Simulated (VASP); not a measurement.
A run of VASP 6.6.1:

File INCAR:

```
SYSTEM = W2AuN3
ALGO     = Normal         ! electronic algorithm
EDIFF    = 1E-7           ! SCF threshold, eV
EDIFFG   = -0.001         ! ionic threshold
ENCUT    = 600            ! plane-wave cutoff, eV
GGA      = PE             ! functional
IBRION   = 2              ! ionic algorithm
ISIF     = 3              ! what is computed and relaxed
ISMEAR   = 0              ! smearing method
LASPH    = .TRUE.         ! aspherical terms in the spheres
LCHARG   = .FALSE.        ! write CHGCAR
LREAL    = .FALSE.        ! projectors in reciprocal space
LWAVE    = .FALSE.        ! write WAVECAR
NELM     = 80             ! most SCF steps
NSW      = 80             ! ionic steps
PREC     = Accurate       ! precision mode
SIGMA    = 0.1            ! smearing width, eV
```

KPOINTS

```
k-points
0
G
  12 12 4
  0 0 0
```

Contents of POSCAR:

```
W2AuN3
1.0
    2.9024527885      0.0000000000      0.0000000000
   -1.4512263942      2.5135978481      0.0000000000
    0.0000000000      0.0000000000      9.8493634904
W Au N
2 1 3
Direct
    0.3333333333      0.6666666667      0.9332430820
    0.3333333333      0.6666666667      0.2275632016
    0.0000000000      0.0000000000      0.5915254927
    0.6666666667      0.3333333333      0.3476643498
    0.6666666667      0.3333333333      0.0869772265
    0.0000000000      0.0000000000      0.8130276575
```

Potentials or basis: VASP PAW PBE potentials, release 64 (W_sv, Au, N).

Launch:

```sh
$ cat potpaw_PBE.64/W_sv/POTCAR potpaw_PBE.64/Au/POTCAR potpaw_PBE.64/N/POTCAR > POTCAR
$ mpirun -np 1 vasp_std > vasp.out
```

Hardware: 1 thread of AMD EPYC 9R45 96-Core Processor (Zen 5), with other jobs on the host.

**Question.** Estimate the wall time of this run.

**Answer.** Run time: 19 min on 1 thread of AMD EPYC 9R45 96-Core Processor (Zen 5), with other jobs on the host, peak memory 0.32 GiB. Counts: scf iterations 170, k points 69, ion steps 30.
